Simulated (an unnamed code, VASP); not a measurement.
## One calculation of HfS4, two programs

The input INCAR:

```
ALGO = Normal
EDIFF = 1E-6
EDIFFG = -0.04
ENCUT = 600
GGA = PE
IBRION = 2
ISIF = 3
ISMEAR = 0
LASPH = T
LCHARG = F
LREAL = F
LWAVE = F
NELM = 60
NSW = 90
PREC = Accurate
SIGMA = 0.1
```

File KPOINTS:

```
k-points
0
Gamma
  4 4 4
```

Contents of POSCAR:

```
HfS4
1.0
    0.0000000000      3.9141372900      3.9141372900
    3.9141372900      0.0000000000      3.9141372900
    3.9141372900      3.9141372900      0.0000000000
Hf S
1 4
Direct
    0.5000000000      0.5000000000      0.5000000000
    0.1244543500      0.1244543500      0.1244543500
    0.1244543500      0.1244543500      0.6266369600
    0.1244543500      0.6266369600      0.1244543500
    0.6266369600      0.1244543500      0.1244543500
```

Input for the unnamed code:

```yaml
crystal:
  lattice:
    - [0.0, 3.91413729, 3.91413729]
    - [3.91413729, 0.0, 3.91413729]
    - [3.91413729, 3.91413729, 0.0]
  atoms:
    - { symbol: Hf, position: [0.5, 0.5, 0.5] }
    - { symbol: S, position: [0.12445435, 0.12445435, 0.12445435] }
    - { symbol: S, position: [0.12445435, 0.12445435, 0.62663696] }
    - { symbol: S, position: [0.12445435, 0.62663696, 0.12445435] }
    - { symbol: S, position: [0.62663696, 0.12445435, 0.12445435] }
basis:
  ecutwfc: 420
kpoints:
  mp_grid: { grid: [4, 4, 4] }
hamiltonian:
  xc: pbe
scf:
  occupations: { method: gaussian, width: 0.1 }
  lower_state_search: "off"
output:
  forces: true
  stress: true
  eigenvalues: true
relax:
  adjacent_minimum: "off"
  f_tol: 0.04
  max_steps: 70
  cell: { stress_tol: 0.4 }
```

Alike in both runs: task relaxation of cell and atoms; functional PBE; k mesh 4 × 4 × 4; occupations gaussian, width 0.1 eV; no spin polarisation.

|  | VASP | unnamed code |
| --- | --- | --- |
| version | VASP 6.6.1 | unnamed code |
| potentials or method | VASP PAW PBE potentials, release 64 (Hf_pv, S), cutoff 600 eV | scalar-relativistic, plane waves, PAW |
| valence electrons in the cell | 34 | 50 |

The unnamed code gave:

| Property | Result |
| --- | --- |
| gap on the k mesh at the Fermi level, each at its own relaxed structure (eV) | none |
| relaxed volume (Å³/atom) | 20.02 |
| relaxed cell length with the largest relative difference (Å) | 5.212 |

Problem. What did VASP give for the same quantities?

Solution. gap on the k mesh at the Fermi level, each at its own relaxed structure (eV): none; relaxed volume (Å³/atom): 20.07; relaxed cell length with the largest relative difference (Å): 5.216.

A gap of «none» marks a metal or a gap that the smearing closes. VASP's potentials hold 34 valence electrons a cell and the unnamed code's 50, so a difference there can come from the potentials and not from the codes.

Spin-orbit coupling is off throughout. Noted on VASP's run: the volume moved by over 15 %.

Cost of the runs:

- unnamed code: 17 s of wall time on 1 thread of an Intel Xeon Platinum 8259CL (Skylake/Cascade Lake), started by `dft run input.yaml --threads 1 --pin off --max-ram 2560MiB --backend cpu --events-out ev --progress --plain --runs-dir out`.

Each run was timed once on a shared host, so it is rough. The unnamed code's time covers its whole relaxation, of 4 steps. The unnamed code was a development build.
